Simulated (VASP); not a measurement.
Write the native input for VASP 6.6.1 that does the following.

| Property | Result |
| --- | --- |
| Task | single point |
| Functional | PBE |
| Potentials or basis | VASP PAW PBE potentials, release 64 (Pd) |
| Cutoff | 520 eV |
| k mesh | 13 × 13 × 13 |
| Occupations | fermi-dirac, width 0.03 eV |
| Spin | no spin polarisation |
| Dipole correction | no |
| Further INCAR settings | ALGO = Normal; EDIFF = 1e-07; NBANDS = 11 |

The structure of Pd lies in POSCAR:

```
Pd
1.0
    2.6394488800      0.0000000000      0.0000000000
    0.0000000000      2.6394488800      0.0000000000
    0.0000000000      0.0000000000      2.5606626606
Pd
1
Direct
    0.0000000000      0.0000000000      0.0000000000
```

This cell differs from its parent crystal: z stretched by -2 % at fixed volume.

These files were run (other wordings do the same):

INCAR

```
ALGO = Normal
EDIFF = 1E-7
ENCUT = 520
GGA = PE
ISIF = 2
ISMEAR = -1
LASPH = T
LCHARG = F
LREAL = F
LWAVE = F
NBANDS = 11
NELM = 60
PREC = Accurate
SIGMA = 0.03
```

KPOINTS

```
k-points
0
Gamma
  13 13 13
```

Potentials or basis: VASP PAW PBE potentials, release 64 (Pd).

Launch:

```console
$ cat potpaw_PBE.64/Pd/POTCAR > POTCAR
$ mpirun -np 1 vasp_std > vasp.out
```

Results of the run:

* Pressure: 0.0 GPa
* Band gap on the k mesh: zero (band 5 reaches 8.32 eV, above the bottom of band 6 at 6.54 eV)

Run time: 14 s on 1 thread of AMD EPYC 9R45 96-Core Processor (Zen 5), on a shared host, peak memory 0.12 GiB.
